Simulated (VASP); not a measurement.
Set up this calculation in VASP 6.6.1, as the native input.

```
Task                   : single point
Functional             : PBEsol
Potentials or basis    : VASP PAW PBE potentials, release 64 (Fe, Ga_d, As)
Cutoff                 : 520 eV
k mesh                 : 3 × 3 × 3
Occupations            : gaussian, width 0.05 eV
Spin                   : collinear spin, ferromagnetic start
Starting moments       : [3.67, 0.01, 0.01, 0.01, 0.01, 0.01, 0.01, 0.0, 0.01, 0.01, 0.01, -0.01, 0.01, -0.01, -0.01, -0.01] μB
Hubbard terms          : Fe d U = 4.0 eV
Dipole correction      : no
Further INCAR settings : LREAL = Auto; ALGO = Normal; EDIFF = 1e-06; NBANDS = 88
```

The structure of Ga7FeAs8 lies in POSCAR:

```
Ga7FeAs8
1.0
    0.0000000000      5.6537000000      5.6537000000
    5.6537000000      0.0000000000      5.6537000000
    5.6537000000      5.6537000000      0.0000000000
Fe Ga As
1 7 8
Direct
    0.0000000000      1.0000000000      0.0000000000
    0.0006835677      0.0006835677      0.4993164323
    0.0006835677      0.4993164323      0.0006835677
    0.0006835677      0.4993164323      0.4993164323
    0.4993164323      0.0006835677      0.0006835677
    0.4993164323      0.0006835677      0.4993164323
    0.4993164323      0.4993164323      0.0006835677
    0.5000000000      0.5000000000      0.5000000000
    0.1242158626      0.1242158626      0.1242158626
    0.1242158626      0.1242158626      0.6273524122
    0.1242158626      0.6273524122      0.1242158626
    0.1246499955      0.6251166682      0.6251166682
    0.6273524122      0.1242158626      0.1242158626
    0.6251166682      0.1246499955      0.6251166682
    0.6251166682      0.6251166682      0.1246499955
    0.6251166682      0.6251166682      0.6251166682
```

The input as run:

INCAR

```
PREC = Accurate
ENCUT = 520
EDIFF = 1E-6
ISMEAR = 0
SIGMA = 0.05
LREAL = Auto
LASPH = T
NELM = 150
ALGO = Normal
ISIF = 2
LWAVE = F
LCHARG = T
ISPIN = 2
MAGMOM = 3.67 0.01 0.01 0.01 0.01 0.01 0.01 0 0.01 0.01 0.01 -0.01 0.01 -0.01 -0.01 -0.01
LORBIT = 11
LMAXMIX = 4
LDAU = T
LDAUTYPE = 2
LDAUL = 2 -1 -1
LDAUU = 4 0 0
LDAUJ = 0 0 0
LDAUPRINT = 1
GGA = PS
LELF = T
LVHAR = T
NBANDS = 88
```

KPOINTS

```
regular mesh
0
Gamma
  3 3 3
```

Potentials or basis: VASP PAW PBE potentials, release 64 (Fe, Ga_d, As).

The run is started by

```console
$ cat potpaw_PBE.64/Fe/POTCAR potpaw_PBE.64/Ga_d/POTCAR potpaw_PBE.64/As/POTCAR > POTCAR
$ mpirun -np 1 vasp_std > vasp.out
```

Results of the run:

```json
{
 "Pressure": "0.3 GPa",
 "Largest force": "0.055 eV/Å",
 "Net moment": "4.75 μB per cell",
 "Site moments": "Fe +3.73; Ga +0.03, +0.00 (each value once); As +0.08, +0.00 (each value once) μB",
 "Valence electrons inside the program's atomic spheres": "Fe 6.84; Ga 11.67, 11.68 (each value once); As 2.84, 2.83 (each value once)"
}
```

Caveat: the PAW data sets were made with another functional, which shifts forces and pressure a little; a cell with one magnetic atom can't hold antiferromagnetic order, which such compounds often take; the U is typed as a test and isn't derived for this compound.

It took 19 min on 1 thread of Intel Xeon 8259CL (shared host), peak memory 0.74 GiB.
